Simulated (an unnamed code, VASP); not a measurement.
## One calculation of P3C, two programs

The input INCAR:

```
SYSTEM = P3C
  ALGO = Normal
  EDIFF = 1E-7
  EDIFFG = -0.04
  ENCUT = 600
  GGA = PE
  GGA_COMPAT = .FALSE.
  IBRION = 2
  ISIF = 3
  ISMEAR = 0
  LASPH = .TRUE.
  LCHARG = .FALSE.
  LREAL = .FALSE.
  LWAVE = .FALSE.
  NELM = 120
  NELMIN = 4
  NSW = 90
  PREC = Accurate
  SIGMA = 0.1
```

The input KPOINTS:

```
k-points
0
G
  6 6 2
  0 0 0
```

File POSCAR:

```
P3C
1.0
    1.6732344900     -2.3241164700      0.0000000000
    1.6732344900      2.3241164700      0.0000000000
    0.0000000000      0.0000000000      9.1840378700
P C
3 1
Direct
    0.5000000000      0.5000000000      0.7422130100
    0.0000000000      0.0000000000      0.5000000000
    0.5000000000      0.5000000000      0.2577869900
    0.0000000000      0.0000000000      0.0000000000
```

Input for the unnamed code:

```yaml
crystal:
  lattice:
    - [1.67323449, -2.32411647, 0.0]
    - [1.67323449, 2.32411647, 0.0]
    - [0.0, 0.0, 9.18403787]
  atoms:
    - { symbol: P, position: [0.5, 0.5, 0.74221301] }
    - { symbol: P, position: [0.0, 0.0, 0.5] }
    - { symbol: P, position: [0.5, 0.5, 0.25778699] }
    - { symbol: C, position: [0.0, 0.0, 0.0] }
basis:
  ecutwfc: 420
kpoints:
  mp_grid: { grid: [6, 6, 2] }
hamiltonian:
  xc: pbe
scf:
  occupations: { method: gaussian, width: 0.1 }
  lower_state_search: "off"
output:
  forces: true
  stress: true
  eigenvalues: true
relax:
  adjacent_minimum: "off"
  f_tol: 0.04
  max_steps: 70
  cell: { stress_tol: 0.4 }
```

Change from the starting cell: species swapped into the AlV3 type (Cmmm, No. 65).

Alike in both runs: task relaxation of cell and atoms; functional PBE; k mesh 6 × 6 × 2; occupations gaussian, width 0.1 eV; no spin polarisation.

|  | VASP | unnamed code |
| --- | --- | --- |
| version | VASP 6.6.1 | unnamed code |
| potentials or method | VASP PAW PBE potentials, release 64 (P, C), cutoff 600 eV | scalar-relativistic, plane waves, PAW |
| valence electrons in the cell | 19 | 19 |

```tsv
	VASP	unnamed code	unnamed code less VASP
gap on the k mesh at the Fermi level, each at its own relaxed structure (eV)	none	none	-
relaxed volume (Å³/atom)	13.57	13.55	-0.013
relaxed cell length with the largest relative difference (Å)	3.183	3.178	-0.0054
```

A gap of «none» marks a metal or a gap that the smearing closes.

The k mesh is coarse, so the values compare programs but aren't converged. Noted on VASP's run: the volume moved by over 15 %.

Cost of the runs:

- unnamed code: 46 s of wall time on 1 thread of an Intel Xeon at 2.7 GHz, started by `dft run input.yaml --threads 1 --pin off --max-ram 2560MiB --backend cpu --events-out ev --progress --plain --runs-dir out`.

Each time is that of a single run on a shared host, so it is rough. The unnamed code's time covers its whole relaxation, of 23 steps. The unnamed code was a development build.
